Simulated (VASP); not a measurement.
Set up this calculation in VASP 6.6.1, as the native input.

- Task: single point
- Functional: PBE
- Potentials or basis: VASP PAW PBE potentials, release 64 (Al, H)
- Cutoff: 520 eV
- k mesh: 5 × 4 × 1
- Occupations: gaussian, width 0.1 eV
- Spin: no spin polarisation
- Dipole correction: yes
- Further INCAR settings: LREAL = Auto; ALGO = Normal; EDIFF = 1e-07; NBANDS = 40

The structure of Al8H lies in POSCAR:

```
Al8H
1.0
    5.7135165837      0.0000000000      0.0000000000
    0.0000000000      8.0801326415      0.0000000000
    0.0000000000      0.0000000000     22.2432786975
Al H
16 2
Direct
    0.2500000000      0.2500000000      0.1798296040
    0.2500000000      0.7500000000      0.1798296040
    0.7500000000      0.2500000000      0.1798296040
    0.7500000000      0.7500000000      0.1798296040
    0.0000000000      0.0000000000      0.2440458181
    0.0000000000      0.5000000000      0.2440458181
    0.5000000000      0.0000000000      0.2440458181
    0.5000000000      0.5000000000      0.2440458181
    0.2500000000      0.2500000000      0.3102598702
    0.2500000000      0.7500000000      0.3102598702
    0.7500000000      0.2500000000      0.3102598702
    0.7500000000      0.7500000000      0.3102598702
    0.0000000000      0.0000000000      0.3705963860
    0.0000000000      0.5000000000      0.3705963860
    0.5000000000      0.0000000000      0.3705963860
    0.5000000000      0.5000000000      0.3705963860
    0.7500000000     -0.1383021851      0.4339863214
    0.7500000000      0.1383021851      0.4339863214
```

These files were run (other wordings do the same):

INCAR

```
PREC = Accurate
ENCUT = 520
EDIFF = 1E-7
ISMEAR = 0
SIGMA = 0.1
LREAL = Auto
LASPH = True
NELM = 100
ALGO = Normal
ISIF = 2
LWAVE = False
LCHARG = False
LDIPOL = True
IDIPOL = 3
DIPOL = 0.5 0.5 0.294
GGA = PE
NBANDS = 40
```

KPOINTS

```
regular mesh
0
Gamma
  5 4 1
```

Potentials or basis: VASP PAW PBE potentials, release 64 (Al, H).

Command:

```bash
$ cat potpaw_PBE.64/Al/POTCAR potpaw_PBE.64/H/POTCAR > POTCAR
$ mpirun -np 1 vasp_std > vasp.out
```

Results of the run:

- Largest force: 1.429 eV/Å
- Band gap on the k mesh: zero (bands 25 and 26 overlap by 0.46 eV)

It took 21 min on 1 thread of Intel(R) Xeon(R) Platinum 8375C CPU @ 2.90GHz (Ice Lake) (shared host), peak memory 0.88 GiB.
